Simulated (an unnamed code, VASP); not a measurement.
## ScAl3 in VASP and in the unnamed code

POSCAR

```
ScAl3
1.0
    4.1641919823      0.0000000000      0.0000000000
    0.0000000000      4.1641919823      0.0000000000
    0.0000000000      0.0000000000      4.1641919823
Sc Al
1 3
Direct
    0.0000000000      0.0000000000      0.0000000000
    0.0000000000      0.5000000000      0.5000000000
    0.5000000000      0.0000000000      0.5000000000
    0.5000000000      0.5000000000      0.0000000000
```

The input INCAR.step1:

```
SYSTEM = ScAl3
PREC = Accurate
ENCUT = 550
ISMEAR = 0
SIGMA = 0.1
LREAL = .FALSE.
LASPH = .TRUE.
NELM = 120
NBANDS = 18
GGA = PE
ALGO = Normal
EDIFF = 1E-5
LWAVE = .TRUE.
LCHARG = .FALSE.
GGA_COMPAT = .FALSE.
```

INCAR.step2

```
SYSTEM = ScAl3
PREC = Accurate
ENCUT = 550
EDIFF = 1E-6
ISMEAR = 0
SIGMA = 0.1
LREAL = .FALSE.
LASPH = .TRUE.
NELM = 120
ALGO = Normal
ISIF = 2
LWAVE = .FALSE.
LCHARG = .FALSE.
METAGGA = R2SCAN
LMIXTAU = .TRUE.
NBANDS = 18
ISTART = 1
GGA_COMPAT = .FALSE.
```

The input KPOINTS:

```
regular mesh
0
G
  4 4 4
  0 0 0
```

Input for the unnamed code:

```yaml
crystal:
  lattice:
    - [4.1641919823, 0.0, 0.0]
    - [0.0, 4.1641919823, 0.0]
    - [0.0, 0.0, 4.1641919823]
  atoms:
    - { symbol: Sc, position: [0.0, 0.0, 0.0] }
    - { symbol: Al, position: [0.0, 0.5, 0.5] }
    - { symbol: Al, position: [0.5, 0.0, 0.5] }
    - { symbol: Al, position: [0.5, 0.5, 0.0] }
basis:
  ecutwfc: 500
kpoints:
  mp_grid: { grid: [4, 4, 4] }
hamiltonian:
  xc: r2scan
scf:
  occupations: { method: gaussian, width: 0.1 }
output:
  forces: true
  stress: true
  eigenvalues: true
```

Alike in both runs: task single point; functional r2SCAN; k mesh 4 × 4 × 4; occupations gaussian, width 0.1 eV; no spin polarisation.

```csv
,VASP,unnamed code
version,VASP 6.6.1,unnamed code
potentials or method,"VASP PAW PBE potentials, release 64 (Sc_sv, Al)","scalar-relativistic, plane waves, PAW"
plane-wave cutoff (eV),550,500
valence electrons in the cell,20,20
```

|  | VASP | unnamed code | unnamed code less VASP |
| --- | --- | --- | --- |
| gap on the k mesh at the Fermi level (eV) | none | none | - |
| pressure (GPa) | -4.6 | -4.6 | -0.01 |

VASP's potentials were made for PBE, not for r2SCAN. A gap of «none» marks a metal or a gap that the smearing closes.

The k mesh is coarse, so the values compare programs but aren't converged.

Run times:

|  | VASP | unnamed code |
| --- | --- | --- |
| wall time | not given | 2.7 s |
| run on | 1 core | 1 thread |
| processor | Intel Xeon 8259CL | Intel Xeon Platinum 8259CL (Skylake/Cascade Lake) |
| launch command | `mpirun -np 1 vasp_std > vasp.out` | `dft run input.yaml --threads 1 --pin off --max-ram 2560MiB --backend cpu --events-out ev --progress --plain --runs-dir out` |

Each time is that of a single run on a shared host, so it is rough. A time includes anything else that the run computed. The unnamed code was a development build.
